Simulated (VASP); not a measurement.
# LiPr3N2: single point with PBE

LiPr3N2:

```
Li Pr N
1.0
     3.70452    0.00000    0.00000
    -1.85226    3.20820    0.00000
     0.00000    0.00000   12.54942
Li Pr N
1 3 2
Direct
  0.00000 0.00000 0.00000
  0.33333 0.66667 0.27127
  0.66667 0.33333 0.72873
  0.00000 0.00000 0.50000
  0.33333 0.66667 0.62911
  0.66667 0.33333 0.37089
```

| Quantity | Value |
| --- | --- |
| Program | VASP 6.6.1 |
| Task | single point |
| Functional | PBE |
| Potentials or basis | VASP PAW PBE potentials, release 64 (Li_sv, Pr_3, N), 4f in core |
| Cutoff | 750 eV |
| k mesh | 12 × 12 × 4 |
| Occupations | gaussian, width 0.1 eV |
| Spin | no spin polarisation |

- Pressure: -1.9 GPa
- Largest force: 0.010 eV/Å
- Band gap on the k mesh: zero (bands 23 and 24 overlap by 0.72 eV)

Forces on the atoms (eV/Å):
```
Li   0.000  0.000  0.000
Pr   0.000  0.000  0.005
Pr   0.000  0.000 -0.005
Pr   0.000  0.000  0.000
N    0.000  0.000  0.010
N    0.000  0.000 -0.010
```

Levels at points of the mesh, in eV from the Fermi level:
```tsv
k point	band 20	band 21	band 22	band 23	band 24	band 25	band 26	band 27
(0.00, 0.00, 0.00)	-2.86	-2.86	-2.34	-0.88	0.62	1.34	1.34	1.48
(0.50, 0.00, 0.00)	-2.48	-2.38	-1.27	0.18	0.21	0.67	1.03	1.86
(0.00, 0.00, 0.50)	-2.86	-2.86	-2.18	-1.19	1.06	1.34	1.34	1.51
(0.50, 0.00, 0.50)	-2.47	-2.37	-1.26	0.13	0.19	0.66	1.02	2.02
```

Run time: 6.2 min on 1 thread of AMD EPYC 9R45 96-Core Processor (Zen 5), on a shared host, peak memory 0.68 GiB.

Caveat: spin-orbit coupling is left out, which moves the levels of the heavy elements; the 4f electrons are frozen in the core, so they carry no moment and show no levels; the run has no spin polarisation. Spin polarisation is off, so any magnetic state and its effect on volume and gap are missing.
